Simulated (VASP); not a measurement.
A run of VASP 6.6.1:

INCAR

```
ALGO = Normal
EDIFF = 1E-6
ENCUT = 600
GGA = RE
GGA_COMPAT = F
ISIF = 2
ISMEAR = -1
IVDW = 13
LASPH = T
LCHARG = T
LELF = T
LREAL = F
LVHAR = T
LWAVE = F
NBANDS = 16
NELM = 120
PREC = Accurate
SIGMA = 0.05
```

Contents of KPOINTS:

```
k-points
0
Gamma
  10 10 10
```

Contents of POSCAR:

```
CdO
1.0
    0.0000000000      2.3495000000      2.3495000000
    2.3495000000      0.0000000000      2.3495000000
    2.3495000000      2.3495000000      0.0000000000
Cd O
1 1
Direct
    0.0000000000      0.0000000000      0.0000000000
    0.5000000000      0.5000000000      0.5000000000
```

Potentials or basis: VASP PAW PBE potentials, release 64 (Cd, O).

Command:

```console
$ cat potpaw_PBE.64/Cd/POTCAR potpaw_PBE.64/O/POTCAR > POTCAR
$ mpirun -np 1 vasp_std > vasp.out
```

Hardware: 1 thread of AMD EPYC 9R14 (Zen 4) (shared host).

Question: Estimate the wall time of this run.

Answer: Wall time 20 s on 1 thread of AMD EPYC 9R14 (Zen 4) (shared host), peak memory 0.14 GiB. Counts: scf iterations 13, k points 47.
